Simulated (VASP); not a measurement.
K, 4 atoms in the cell. The structure is orthorhombic, space group Cmcm (No. 63). The conventional cell has a = 4.793 Å, b = 8.034 Å, c = 7.308 Å, α = 90.00°, β = 90.00°, γ = 90.00°.  This cell differs from its parent crystal: strain along c alone, the other axes held: -4.5 %, then relaxed in part.

```yaml
Program: VASP 6.6.1
Task: single point
Functional: PBE
Potentials_or_basis: VASP PAW PBE potentials, release 64 (K_sv)
Cutoff: 520 eV
k_mesh: 10 × 6 × 6
Occupations: gaussian, width 0.1 eV
Spin: no spin polarisation
Dipole_correction: no
Further_INCAR_settings: ALGO = Normal; EDIFF = 1e-06; NBANDS = 26
```

Potentials or basis: VASP PAW PBE potentials, release 64 (K_sv).

Run with:

```bash
$ cat potpaw_PBE.64/K_sv/POTCAR > POTCAR
$ mpirun -np 1 vasp_std > vasp.out
```

Hardware: 1 thread of Intel(R) Xeon(R) 6975P-C (Granite Rapids) (shared host).

Task: How long does it take, and how much memory?

Result: Wall time 3.9 min on 1 thread of Intel(R) Xeon(R) 6975P-C (Granite Rapids), with other jobs on the host, peak memory 0.64 GiB. Counts: scf iterations 11, k points 96.
